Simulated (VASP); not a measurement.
Wanted: the native input for a VASP 6.6.1 run.

| Property | Result |
| --- | --- |
| Task | relaxation of cell and atoms |
| Functional | PBE |
| Potentials or basis | VASP PAW PBE potentials, release 64 (Zr_sv, H) |
| Cutoff | 500 eV |
| k mesh | 4 × 4 × 4 |
| Occupations | gaussian, width 0.2 eV |
| Spin | no spin polarisation |
| Dipole correction | no |
| Further INCAR settings | ALGO = Normal; EDIFF = 1e-07; IBRION = 2; EDIFFG = -0.08; NSW = 36; ISIF = 3 |

The structure of ZrH5 lies in POSCAR:

```
ZrH5
1.0
    4.2685116400      0.0000000000      0.0000000000
   -2.1342558200      3.6966395200      0.0000000000
    0.0000000000      0.0000000000      4.0169497900
Zr H
1 5
Direct
    0.0000000000      0.0000000000      0.0000000000
    0.3265569800      0.0000000000      0.5000000000
    0.6734430200      0.6734430200      0.5000000000
    0.0000000000      0.3265569800      0.5000000000
    0.3333333300      0.6666666700      0.0000000000
    0.6666666700      0.3333333300      0.0000000000
```

The cell was generated, and may not be a known phase.

These files were run (other wordings do the same):

INCAR

```
SYSTEM = ZrH5
ALGO = Normal ; EDIFF = 1E-7
EDIFFG = -0.08 ; ENCUT = 500
GGA = PE ; GGA_COMPAT = .False.
IBRION = 2 ; ISIF = 3
ISMEAR = 0 ; LASPH = .True.
LCHARG = .False. ; LREAL = .False.
LWAVE = .False. ; NELM = 120
NELMIN = 4 ; NSW = 36
PREC = Accurate ; SIGMA = 0.2
```

KPOINTS

```
k-points
0
Gamma
  4 4 4
  0 0 0
```

Potentials or basis: VASP PAW PBE potentials, release 64 (Zr_sv, H).

Launch:

```sh
$ cat potpaw_PBE.64/Zr_sv/POTCAR potpaw_PBE.64/H/POTCAR > POTCAR
$ mpirun -np 1 vasp_std > vasp.out
```

Results of the run:

| Property | Result |
| --- | --- |
| Relaxed volume | 6.60 Å³/atom |
| Relaxed cell | a = 3.718 Å, b = 3.718 Å, c = 3.309 Å, α = 90.00°, β = 90.00°, γ = 120.00° |
| Space group after relaxing (to 0.1 Å) | P-62m (No. 189) |
| Energy gained by relaxing | 499.9 meV/atom |
| Ionic steps | 8 |
| Pressure after relaxing | 0.3 GPa |
| Largest force after relaxing | 0.059 eV/Å |
| Band gap on the k mesh | zero (an odd number of electrons rules out a gap without spin polarisation) |

Caveat: the k points lie up to 0.49 Å⁻¹ apart in the final cell, too coarse for converged energies and pressures of a metal; the volume moved by over 15 % at a fixed basis, so the end points are rough; an odd number of electrons without spin polarisation forces a metal; a magnetic or distorted state may lie lower; the relaxation stopped at a loose force limit of 0.08 eV/Å, so its end isn't a converged minimum.

It took 93 s on 1 thread of Intel(R) Xeon(R) Processor (Emerald Rapids) (shared host), peak memory 0.19 GiB.
